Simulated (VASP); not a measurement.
# Te (C2/c) in VASP: a series of runs, part 2 of 2

VASP 6.6.1.

**3. Single point, BLYP (71.07 Å³/atom)**

This run uses another cell than the first one, of 71.07 Å³/atom.

The input, INCAR:

```
  AGGAC = 1.0
  AGGAX = 1.0
  ALDAC = 0.0
  ALDAX = 1.0
  ALGO = Normal
  EDIFF = 1E-7
  ENCUT = 520
  GGA = B5
  ISIF = 2
  ISMEAR = -1
  LASPH = True
  LCHARG = True
  LELF = True
  LREAL = False
  LVHAR = True
  LWAVE = False
  NBANDS = 13
  NELM = 80
  PREC = Accurate
  SIGMA = 0.1
```

The input, KPOINTS:

```
k-points
0
Gamma
  13 13 7
```

The input, POSCAR:

```
Te
1.0
   -5.8235771019      5.4260919883      1.6119456153
    5.4260919883     -5.8235771019      1.6119456153
    4.2079532420      4.2079532420     -2.3399403287
Te
2
Direct
    0.0871075796      0.9128924204      0.0000000000
    0.6628924204      0.3371075796      0.5000000000
```

Potentials or basis: VASP PAW PBE potentials, release 64 (Te).

The run is started by

```bash
$ cat potpaw_PBE.64/Te/POTCAR > POTCAR
$ mpirun -np 1 vasp_std > vasp.out
```

OUTCAR:

```text
EDIFF = 1E-7
   ENCUT = 520
   GGA = B5
   ISIF = 2
   ISMEAR = -1
   LASPH = True
   LREAL = False
   NELM = 80
   PREC = Accurate

 ion  position               nearest neighbor table
   1  0.087  0.913  0.000-   2 2.98   2 2.98
   2  0.663  0.337  0.500-   1 2.98   1 2.98

  Warning from LATTYP: Got some problem with cell dimensions!
  Tried to take original basis but could not verify dimensions!
  LATTYP: Found a base centered monoclinic cell.
 ALAT       =     3.2725316649
 B/A-ratio  =     4.8615066953
 C/A-ratio  =     1.6686877889
 COS(beta)  =    -0.0100413885

  Lattice vectors:

 A1 = (  -5.8235771019,   5.4260919883,   1.6119456153)
 A2 = (   5.4260919883,  -5.8235771019,   1.6119456153)
 A3 = (   3.8104681284,   3.8104681284,   0.8839509019)

Analysis of symmetry for initial positions (statically):
=====================================================================
 Subroutine PRICEL returns:
 Original cell was already a primitive cell.

 Routine SETGRP: Setting up the symmetry group for a
 base centered monoclinic supercell.

 Subroutine GETGRP returns: Found  4 space group operations
 (whereof  2 operations were pure point group operations)
 out of a pool of  4 trial point group operations.

The static configuration has the point symmetry C_2 .
 The point group associated with its full space group is C_2h.

Analysis of symmetry for dynamics (positions and initial velocities):
=====================================================================
 Subroutine PRICEL returns:
 Original cell was already a primitive cell.

 Routine SETGRP: Setting up the symmetry group for a
 base centered monoclinic supercell.

 Subroutine GETGRP returns: Found  4 space group operations
 (whereof  2 operations were pure point group operations)
 out of a pool of  4 trial point group operations.

The dynamic configuration has the point symmetry C_2 .
[... 124 lines left out ...]
   LORBIT       =      0    0 simple, 1 ext, 2 COOP (PROOUT), +10 PAW based schemes
   GGA     = B5    functional components
   LHFCALC =     F    Hartree Fock is set to
   AEXX    =    0.0000 exact exchange contribution
   IVDW    =     0    specifies the selected vdW correction
   LEPSILON=     F    determine dielectric tensor
   LRPA    =     F    only Hartree local field effects (RPA)
 non-spin polarized calculation
  energy-cutoff  :      520.00
  volume of cell :      142.15
 maximum number of plane-waves:      3853
   NGX = 31   NGY = 31   NGZ = 23

 number of electron      12.0000000 magnetization

 Free energy of the ion-electron system (eV)
  ---------------------------------------------------
  ext. energy  EPLUGINS =         0.00000000
  ---------------------------------------------------
  free energy    TOTEN  =        -5.03099167 eV

  energy without entropy =       -4.99136848  energy(sigma->0) =       -5.01118008

 E-fermi :   0.4502     XC(G=0):  -5.1019

 val. band max:        0.4176407252   @ k =   0.2308   0.2308   0.2857
 cond. band min:       0.4531386351   @ k =  -0.3846  -0.3846   0.1429
 fundamental gap:      0.0354979099
 Fermi energy:         0.4501686583

 k-point     1 :       0.0000    0.0000    0.0000
  band No.  band energies     occupation
      1     -12.1742      2.00000
      2      -9.5974      2.00000
      3      -4.2798      2.00000
      4      -1.8543      2.00000
      5      -1.1011      2.00000
      6       1.8174      0.00000
      7       1.9675      0.00000
      8       3.9101      0.00000
      9       4.1132      0.00000
     10       7.0599      0.00000
     11       7.5528      0.00000
     12       7.9210      0.00000
     13       7.9615      0.00000
[... 354 lines left out ...]
  band No.  band energies     occupation
      1     -10.3421      2.00000
      2      -9.4855      2.00000
      3      -3.1954      2.00000
      4      -2.4594      2.00000
      5      -2.1549      2.00000
      6      -1.1765      2.00000
      7       1.1676      0.00153
      8       2.7089      0.00000
      9       5.3067      0.00000
     10       6.1648      0.00000
     11       7.0459      0.00000
     12       7.2950      0.00000
     13       7.9735      0.00000

 [... further k-points ...]

------------------------ aborting loop because EDIFF is reached ----------------------------------------

  FORCE on cell =-STRESS in cart. coord.  units (eV):
  Direction    XX          YY          ZZ          XY          YZ          ZX
  --------------------------------------------------------------------------------------
  -------------------------------------------------------------------------------------
  Total        0.0261442      0.0261442      0.3016500      0.0200934      0.0071419      0.0071419
  in kB        0.2946733      0.2946733      3.3999163      0.2264740      0.0804964      0.0804966
  external PRESSURE =       1.3297543 kB  Pullay stress =       0.0000000 kB

 VOLUME and BASIS-vectors are now :
 -----------------------------------------------------------------------------
  energy-cutoff  :      520.00
  volume of cell :      142.15
      direct lattice vectors                 reciprocal lattice vectors
    -5.823577102  5.426091988  1.611945615     0.048145270  0.137036774  0.333015921
     5.426091988 -5.823577102  1.611945615     0.137036774  0.048145270  0.333015921
     4.207953242  4.207953242 -2.339940329     0.127568802  0.127568802  0.031456830

 POSITION                                       TOTAL-FORCE (eV/Angst)
 -----------------------------------------------------------------------------------
      4.44616     -4.84365      1.61195        -0.007546      0.007546      0.000000
      0.07275      3.73772      0.44198         0.007546     -0.007546     -0.000000
 -----------------------------------------------------------------------------------
    total drift:                               -0.000000     -0.000000      0.000000

  FREE ENERGIE OF THE ION-ELECTRON SYSTEM (eV)
  ---------------------------------------------------
  free  energy   TOTEN  =        -5.0309916694 eV

  energy  without entropy=       -4.9913684811  energy(sigma->0) =       -5.01118008
```

Wall time 10 min (1 thread of AMD EPYC 9R45 (Zen 5), shared host); peak memory 0.74 GiB.

What came out:

```
Free energy            : -5.0310 eV
Pressure               : 0.1 GPa
Largest force          : 0.011 eV/Å
Band gap on the k mesh : zero (bands 6 and 7 overlap by 2.41 eV)
```

Forces in eV/Å, atoms in the order of the input:
```
Te  -0.008  0.008  0.000
Te   0.008 -0.008  0.000
```

Levels at points of the mesh, in eV from the Fermi level:
```tsv
k point	band 4	band 5	band 6	band 7	band 8	band 9
(0.00, 0.00, 0.00)	-2.30	-1.55	1.37	1.52	3.46	3.66
```

Caveat: the PAW data sets were made with another functional, which shifts forces and pressure a little; spin-orbit coupling is left out, which moves the levels of the heavy elements.

**4. Single point, BLYP (79.60 Å³/atom)**

This run uses another cell than the first one, of 79.60 Å³/atom.

The input, INCAR:

```
SYSTEM = Te
  AGGAC = 1.0
  AGGAX = 1.0
  ALDAC = 0.0
  ALDAX = 1.0
  ALGO = Normal
  EDIFF = 1E-6
  ENCUT = 520
  GGA = B5
  ISIF = 2
  ISMEAR = -1
  LASPH = .TRUE.
  LCHARG = .TRUE.
  LELF = .TRUE.
  LREAL = .FALSE.
  LVHAR = .TRUE.
  LWAVE = .FALSE.
  NBANDS = 13
  NELM = 60
  PREC = Accurate
  SIGMA = 0.1
```

The input, KPOINTS:

```
k-points
0
G
  13 13 7
  0 0 0
```

The input, POSCAR:

```
Te
1.0
   -6.0477779506      5.6349901291      1.6740036200
    5.6349901291     -6.0477779506      1.6740036200
    4.3699544780      4.3699544780     -2.4300252711
Te
2
Direct
    0.0871075796      0.9128924204      0.0000000000
    0.6628924204      0.3371075796      0.5000000000
```

The run is started by

```bash
$ cat potpaw_PBE.64/Te/POTCAR > POTCAR
$ mpirun -np 1 vasp_std > vasp.out
```

Run time: 37 min. Hardware: 1 thread of Intel Xeon 8481C, shared host; peak memory 0.88 GiB.

The run converged. Its results:

* Free energy: -4.9534 eV
* Pressure: -1.4 GPa
* Largest force: 0.317 eV/Å
* Band gap on the k mesh: zero (bands 6 and 7 overlap by 2.18 eV)

Forces on the atoms (eV/Å):
```
Te  -0.224  0.224  0.000
Te   0.224 -0.224  0.000
```

Stress tensor (GPa, compression positive):
```
-1.39 -1.00 -0.07
-1.00 -1.39 -0.07
-0.07 -0.07 -1.47
```

Levels at points of the mesh, in eV from the Fermi level:
```tsv
k point	band 3	band 4	band 5	band 6	band 7	band 8	band 9	band 10
(0.00, 0.00, 0.00)	-4.12	-1.90	-1.31	1.29	1.34	2.88	3.83	6.63
```

Caveat: the PAW data sets were made with another functional, which shifts forces and pressure a little; spin-orbit coupling is left out, which moves the levels of the heavy elements.

**5. Summary**

```tsv
cell	gap on the mesh (eV)	pressure (GPa)	largest force (eV/Å)
a = 8.012, b = 8.012, c = 6.308 Å, angles 96.0, 96.0, 156.8°, 2 atoms	none	0.9	0.13
a = 8.121, b = 8.121, c = 6.394 Å, angles 96.0, 96.0, 156.8°, 2 atoms	none	0.1	0.01
a = 8.434, b = 8.434, c = 6.641 Å, angles 96.0, 96.0, 156.8°, 2 atoms	none	-1.4	0.32
```

Alike in all rows: task single point; level BLYP; potentials or basis VASP PAW PBE potentials, release 64 (Te); no spin polarisation; k mesh 13 × 13 × 7; cutoff (eV) 520; smearing fermi-dirac 0.1 eV.

Caveats: the PAW data sets were made with another functional, which shifts forces and pressure a little; spin-orbit coupling is left out, which moves the levels of the heavy elements.

Total energies depend on the potentials used, so only differences within one code and one set of settings carry meaning.

The gap in the log of VASP goes by the Fermi energy; the results here count the filled bands.